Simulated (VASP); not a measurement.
# BaTiO3 (P4/mmm) in VASP: further runs, part 2 of 2

VASP 6.6.1.

### 3 Single point, PBE

Contents of INCAR:

```
PREC = Accurate
ENCUT = 600
EDIFF = 1E-6
ISMEAR = 0
SIGMA = 0.02
LREAL = F
LASPH = T
NELM = 120
ALGO = Normal
ISIF = 2
LWAVE = F
LCHARG = F
GGA = PE
NBANDS = 28
GGA_COMPAT = F
```

Contents of KPOINTS:

```
Automatic mesh
0
Gamma
  8 8 8
```

Contents of POSCAR:

```
BaTiO3
1.0
    4.0218114712      0.0000000000      0.0000000000
    0.0000000000      4.0218114712      0.0000000000
    0.0000000000      0.0000000000      4.0169450478
Ba Ti O
1 1 3
Direct
    0.0000000000      0.0000000000      0.0000000000
    0.5000000000      0.5000000000      0.5000000000
    0.5000000000      0.5000000000      0.0000000000
    0.5000000000      0.0000000000      0.5000000000
    0.0000000000      0.5000000000      0.5000000000
```

Potentials or basis: VASP PAW PBE potentials, release 64 (Ba_sv, Ti_sv, O).

Run with:

```sh
cat potpaw_PBE.64/Ba_sv/POTCAR potpaw_PBE.64/Ti_sv/POTCAR potpaw_PBE.64/O/POTCAR > POTCAR
mpirun -np 1 vasp_std > vasp.out
```

OUTCAR:

```text
PREC = Accurate
   ENCUT = 600
   EDIFF = 1E-6
   ISMEAR = 0
   LREAL = F
   LASPH = T
   NELM = 120
   ISIF = 2
   GGA = PE

 ion  position               nearest neighbor table
   1  0.000  0.000  0.000-   4 2.84   5 2.84   4 2.84   5 2.84   5 2.84   5 2.84   4 2.84   4 2.84
                             3 2.84   3 2.84   3 2.84   3 2.84   2 3.48   2 3.48   2 3.48   2 3.48
   2  0.500  0.500  0.500-   3 2.01   3 2.01   5 2.01   4 2.01   4 2.01   5 2.01   1 3.48   1 3.48
                             1 3.48   1 3.48   1 3.48   1 3.48   1 3.48   1 3.48
   3  0.500  0.500  0.000-   2 2.01   2 2.01   1 2.84   1 2.84   1 2.84   1 2.84
   4  0.500  0.000  0.500-   2 2.01   2 2.01   1 2.84   1 2.84   1 2.84   1 2.84
   5  0.000  0.500  0.500-   2 2.01   2 2.01   1 2.84   1 2.84   1 2.84   1 2.84

  LATTYP: Found a simple tetragonal cell.
 ALAT       =     4.0218114712
 C/A-ratio  =     0.9987899922

  Lattice vectors:

 A1 = (   4.0218114712,   0.0000000000,   0.0000000000)
 A2 = (   0.0000000000,   4.0218114712,   0.0000000000)
 A3 = (   0.0000000000,   0.0000000000,   4.0169450478)

Analysis of symmetry for initial positions (statically):
=====================================================================
 Subroutine PRICEL returns:
[... 181 lines left out ...]
 fundamental gap:      1.7177712056
 Fermi energy:         3.9773435830

 k-point     1 :       0.0000    0.0000    0.0000
  band No.  band energies     occupation
      1     -52.9609      2.00000
      2     -29.1655      2.00000
      3     -29.1651      2.00000
      4     -29.1651      2.00000
      5     -21.1126      2.00000
      6     -13.1320      2.00000
[... 733 lines left out ...]
     27      11.5841      0.00000
     28      12.4566      0.00000

 [... further k-points ...]

------------------------ aborting loop because EDIFF is reached ----------------------------------------

  FORCE on cell =-STRESS in cart. coord.  units (eV):
  Direction    XX          YY          ZZ          XY          YZ          ZX
  --------------------------------------------------------------------------------------
  -------------------------------------------------------------------------------------
  Total        0.5425115      0.5425115      0.6329802      0.0000000     -0.0000000      0.0000000
  in kB       13.3776623     13.3776623     15.6085086      0.0000000     -0.0000000      0.0000000
  external PRESSURE =      14.1212778 kB  Pullay stress =       0.0000000 kB

 VOLUME and BASIS-vectors are now :
 -----------------------------------------------------------------------------
  energy-cutoff  :      600.00
  volume of cell :       64.97
      direct lattice vectors                 reciprocal lattice vectors
     4.021811471  0.000000000  0.000000000     0.248644176  0.000000000  0.000000000
     0.000000000  4.021811471  0.000000000     0.000000000  0.248644176  0.000000000
     0.000000000  0.000000000  4.016945048     0.000000000  0.000000000  0.248945402

 POSITION                                       TOTAL-FORCE (eV/Angst)
 -----------------------------------------------------------------------------------
      0.00000      0.00000      0.00000         0.000000      0.000000      0.000000
      2.01091      2.01091      2.00847         0.000000      0.000000      0.000000
      2.01091      2.01091      0.00000         0.000000      0.000000      0.000000
      2.01091      0.00000      2.00847         0.000000      0.000000      0.000000
      0.00000      2.01091      2.00847         0.000000      0.000000      0.000000
 -----------------------------------------------------------------------------------
    total drift:                                0.000000     -0.000000     -0.000000

  FREE ENERGIE OF THE ION-ELECTRON SYSTEM (eV)
  ---------------------------------------------------
  free  energy   TOTEN  =       -39.9888441365 eV

  energy  without entropy=      -39.9888441365  energy(sigma->0) =      -39.98884414
```

OSZICAR:

```text
N       E                     dE             d eps       ncg     rms          rms(c)
DAV:   1     0.461930493463E+03    0.46193E+03   -0.22571E+04  4200   0.171E+03
DAV:   2     0.218663423602E+00   -0.46171E+03   -0.43986E+03  4700   0.452E+02
DAV:   3    -0.484866109460E+02   -0.48705E+02   -0.48165E+02  5756   0.142E+02
DAV:   4    -0.509819071512E+02   -0.24953E+01   -0.24901E+01  6496   0.273E+01
DAV:   5    -0.510533364420E+02   -0.71429E-01   -0.71409E-01  5444   0.362E+00    0.226E+01
DAV:   6    -0.402110700512E+02    0.10842E+02   -0.58000E+01  5928   0.655E+01    0.983E+00
DAV:   7    -0.401632243750E+02    0.47846E-01   -0.10200E+01  5596   0.229E+01    0.648E+00
DAV:   8    -0.399856178163E+02    0.17761E+00   -0.63566E-01  5228   0.692E+00    0.345E+00
DAV:   9    -0.400187147096E+02   -0.33097E-01   -0.36870E-01  5892   0.517E+00    0.159E+00
DAV:  10    -0.399924837919E+02    0.26231E-01   -0.16265E-01  4912   0.415E+00    0.523E-01
DAV:  11    -0.399889052010E+02    0.35786E-02   -0.17780E-02  5436   0.842E-01    0.154E-01
DAV:  12    -0.399890952844E+02   -0.19008E-03   -0.22974E-03  5324   0.445E-01    0.132E-01
DAV:  13    -0.399888425739E+02    0.25271E-03   -0.77401E-04  5176   0.292E-01    0.237E-02
DAV:  14    -0.399888433401E+02   -0.76622E-06   -0.32242E-05  5584   0.397E-02    0.762E-03
DAV:  15    -0.399888441365E+02   -0.79641E-06   -0.33862E-06  4772   0.146E-02
   1 F= -.39988844E+02 E0= -.39988844E+02  d E =-.119485E-69
```

It took 2.5 min on 1 thread of Intel Xeon 8481C, shared host; peak memory 0.3 GiB.

What came out:

| Property | Result |
| --- | --- |
| Free energy | -39.9888 eV |
| Pressure | 1.4 GPa |
| Band gap on the k mesh | 1.72 eV (least direct gap 1.88 eV) |

Stress tensor (GPa, compression positive):
```
1.34 0.00 0.00
0.00 1.34 0.00
0.00 0.00 1.56
```

Caveat: spin-orbit coupling is left out, which moves the levels of the heavy elements. A k mesh can miss the band edges.

### 4 Single point, PBE

Contents of INCAR:

```
SYSTEM = BaTiO3
PREC     = Accurate       ! precision mode
ENCUT    = 600            ! plane-wave cutoff, eV
EDIFF    = 1E-6           ! SCF threshold, eV
ISMEAR   = 0              ! smearing method
SIGMA    = 0.02           ! smearing width, eV
LREAL    = .False.        ! projectors in reciprocal space
LASPH    = .True.         ! aspherical terms in the spheres
NELM     = 120            ! most SCF steps
ALGO     = Normal         ! electronic algorithm
ISIF     = 2              ! what is computed and relaxed
LWAVE    = .False.        ! write WAVECAR
LCHARG   = .False.        ! write CHGCAR
GGA      = PE             ! functional
NBANDS   = 28             ! bands
GGA_COMPAT= .False.
```

Contents of KPOINTS:

```
regular mesh
0
Gamma
  8 8 8
  0 0 0
```

POSCAR, as its differences from that of step 3:

```diff
@@ -4,3 +4,3 @@
     0.0000000000      4.0218114712      0.0000000000
-    0.0000000000      0.0000000000      4.0169450478
+    0.0000000000      0.0000000000      4.0161805779
 Ba Ti O
```

Run with:

```sh
cat potpaw_PBE.64/Ba_sv/POTCAR potpaw_PBE.64/Ti_sv/POTCAR potpaw_PBE.64/O/POTCAR > POTCAR
mpirun -np 1 vasp_std > vasp.out
```

It took 1.8 min on 1 thread of Intel Xeon 8481C, shared host; peak memory 0.3 GiB.

The run converged. Its results:

| Item | Value |
| --- | --- |
| Free energy | -39.9887 eV |
| Pressure | 1.5 GPa |
| Band gap on the k mesh | 1.72 eV (least direct gap 1.87 eV) |

Stress tensor (GPa, compression positive):
```
1.38 0.00 0.00
0.00 1.38 0.00
0.00 0.00 1.64
```

Levels at points of the mesh, in eV from the valence-band top:
| k point | band 18 | band 19 | band 20 | band 21 | band 22 | band 23 |
| --- | --- | --- | --- | --- | --- | --- |
| (0.00, 0.00, 0.00) | -0.16 | -0.16 | -0.16 | 1.72 | 1.72 | 1.72 |
| (0.50, 0.00, 0.00) | -1.81 | -0.72 | -0.71 | 1.87 | 3.41 | 3.42 |
| (0.50, 0.50, 0.00) | -0.89 | -0.89 | -0.09 | 3.42 | 3.42 | 3.83 |
| (0.00, 0.00, 0.50) | -1.82 | -0.72 | -0.72 | 1.87 | 3.43 | 3.43 |
| (0.50, 0.00, 0.50) | -0.88 | -0.87 | -0.09 | 3.42 | 3.43 | 3.84 |
| (0.50, 0.50, 0.50) | 0.00 | 0.00 | 0.00 | 4.07 | 4.08 | 4.08 |

Caveat: spin-orbit coupling is left out, which moves the levels of the heavy elements. A k mesh can miss the band edges.

### 5 The runs side by side

```csv
cell,k mesh,smearing,gap on the mesh (eV),pressure (GPa)
"a = 4.022, b = 4.022, c = 4.016 Å, 5 atoms",4 × 4 × 4,gaussian 0.1 eV,1.70,1.5
"a = 4.022, b = 4.022, c = 4.017 Å, 5 atoms",8 × 8 × 8,gaussian 0.02 eV,1.72,1.4
"a = 4.022, b = 4.022, c = 4.016 Å, 5 atoms",8 × 8 × 8,gaussian 0.02 eV,1.72,1.5
```

Alike in all rows: task single point; level PBE; potentials or basis VASP PAW PBE potentials, release 64 (Ba_sv, Ti_sv, O); no spin polarisation; cutoff (eV) 600.

Caveats: spin-orbit coupling is left out, which moves the levels of the heavy elements.

Absolute energies hang on the potentials; compare differences alone.
